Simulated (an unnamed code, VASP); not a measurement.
## AlGa2Sb3 in VASP and in the unnamed code

```
Al Ga Sb
1.0
     4.38265    0.00000    0.00000
    -2.19132    3.79549    0.00000
     0.00000    0.00000   21.66547
Al Ga Sb
2 4 6
Direct
  0.66667 0.33333 0.83320
  0.33333 0.66667 0.33320
  0.66667 0.33333 0.16677
  0.66667 0.33333 0.50037
  0.33333 0.66667 0.00037
  0.33333 0.66667 0.66677
  0.66667 0.33333 0.29141
  0.66667 0.33333 0.62492
  0.66667 0.33333 0.95822
  0.33333 0.66667 0.12492
  0.33333 0.66667 0.45822
  0.33333 0.66667 0.79141
```

Alike in both runs: functional PBE; k mesh 12 × 12 × 2; occupations gaussian, width 0.1 eV; no spin polarisation.

The unnamed code relaxed the structure, and its values are those at the end. VASP's run is a single point on that final structure, the one shown.

```csv
,VASP,unnamed code
version,VASP 6.6.1,unnamed code
potentials or method,"VASP PAW PBE potentials, release 64 (Al, Ga_d, Sb), cutoff 520 eV","scalar-relativistic, plane waves, PAW"
valence electrons in the cell,88,148
```

|  | VASP | unnamed code | unnamed code less VASP |
| --- | --- | --- | --- |
| gap on the k mesh at the Fermi level (eV) | none | none | - |
| pressure (GPa) | 0.1 | 0.0 | -0.10 |

A gap of «none» marks a metal or a gap that the smearing closes. VASP's potentials hold 88 valence electrons a cell and the unnamed code's 148, so a difference there can come from the potentials and not from the codes.

Neither program's run includes spin-orbit coupling.

Cost of the runs:

|  | VASP | unnamed code |
| --- | --- | --- |
| wall time | not given | 10 min |
| run on | 1 core | 1 thread |
| processor | Intel Xeon 6975P-C (Granite Rapids) | Intel Xeon at 2.7 GHz |
| launch command | `mpirun -np 1 vasp_std > vasp.out` | `dft run input.yaml --threads 1 --pin off --max-ram 2560MiB --backend cpu --events-out ev --progress --plain --runs-dir out` |

Each time is that of a single run on a host shared with other jobs, which can slow it. The unnamed code's time covers its whole relaxation, of 4 steps. The unnamed code was a development build. These times show the scale of the cost.
